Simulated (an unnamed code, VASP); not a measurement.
In2As2F in VASP and in the unnamed code

```
CELL_PARAMETERS angstrom
4.32207 0.00000 0.00000
-2.16104 3.74302 0.00000
0.00000 0.00000 21.73869
ATOMIC_POSITIONS crystal
As 0.00000 0.00000 0.18400
As 0.33333 0.66667 0.35571
In 0.33333 0.66667 0.22459
In 0.66667 0.33333 0.38819
F 0.66667 0.00000 0.50319
```

Alike in both runs: task single point; functional PBE; dispersion D3(BJ); k mesh 6 × 6 × 1; occupations gaussian, width 0.1 eV; no spin polarisation.

```csv
,VASP,unnamed code
version,VASP 6.6.1,unnamed code
potentials or method,"VASP PAW PBE potentials, release 64 (As, In_d, F)","scalar-relativistic, plane waves, PAW"
plane-wave cutoff (eV),520,420
valence electrons in the cell,43,63
```

The unnamed code gave:

```
gap on the k mesh at the Fermi level (eV) : none
rms of the force components (eV/Å)        : 0.703
```

Task: What did VASP give for the same quantities?

Result: gap on the k mesh at the Fermi level (eV): none; rms of the force components (eV/Å): 0.702.

A gap of «none» marks a metal or a gap that the smearing closes. VASP's potentials hold 43 valence electrons a cell and the unnamed code's 63, so a difference there can come from the potentials and not from the codes. The unnamed code's warnings: xc potential rough in thin density.

Cost of the runs:

|  | VASP | unnamed code |
| --- | --- | --- |
| wall time | not given | 40 s |
| run on | 1 core | 1 thread |
| processor | AMD EPYC 7571 | Arm Neoverse V2 |
| launch command | `mpirun -np 1 vasp_std > vasp.out` | `dft run input.yaml --threads 1 --pin off --max-ram 3072MiB --backend cpu --events-out ev --progress --plain --runs-dir out` |

Each run was timed once on a host shared with other jobs, which can slow it. A time includes anything else that the run computed. The unnamed code was a development build. These times show the scale of the cost.
